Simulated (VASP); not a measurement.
Wanted: the native input for a VASP 6.6.1 run.

| Item | Value |
| --- | --- |
| Task | single point |
| Functional | LDA |
| Potentials or basis | VASP PAW LDA potentials, release 64 (Ni) |
| Cutoff | 520 eV |
| k mesh | 14 × 14 × 10 |
| Occupations | gaussian, width 0.05 eV |
| Spin | collinear spin, ferromagnetic start |
| Starting moments | [0.8, 0.8] μB |
| Dipole correction | no |
| Further INCAR settings | ALGO = Normal; EDIFF = 1e-07; NBANDS = 21 |

The structure of Ni lies in POSCAR:

```
Ni
1.0
    0.0000000000      1.7123229066     -1.7123229066
    0.0000000000      1.7123229066      1.7123229066
    3.4246458132      0.0000000000      0.0000000000
Ni
2
Direct
    0.0000000000      0.0000000000      0.0000000000
    0.5000000000      0.5000000000      0.5000000000
```

One way to write it, as run:

INCAR

```
ALGO = Normal
EDIFF = 1E-7
ENCUT = 520
GGA = CA
ISIF = 2
ISMEAR = 0
ISPIN = 2
LASPH = T
LCHARG = T
LELF = T
LMAXMIX = 4
LORBIT = 11
LREAL = F
LVHAR = T
LWAVE = F
MAGMOM = 0.8 0.8
NBANDS = 21
NELM = 150
PREC = Accurate
SIGMA = 0.05
```

KPOINTS

```
k-points
0
Gamma
  14 14 10
```

Potentials or basis: VASP PAW LDA potentials, release 64 (Ni).

Run with:

```sh
$ cat potpaw_LDA.64/Ni/POTCAR > POTCAR
$ mpirun -np 1 vasp_std > vasp.out
```

Results of the run:

```json
{
  "Pressure": "-0.6 GPa",
  "Net moment": "1.14 μB per cell",
  "Site moments": "Ni +0.57 μB",
  "Valence electrons inside the program's atomic spheres": "Ni 9.47"
}
```

It took 69 s on 1 thread of Intel(R) Xeon(R) 6975P-C (Granite Rapids), on a shared host, peak memory 0.22 GiB.
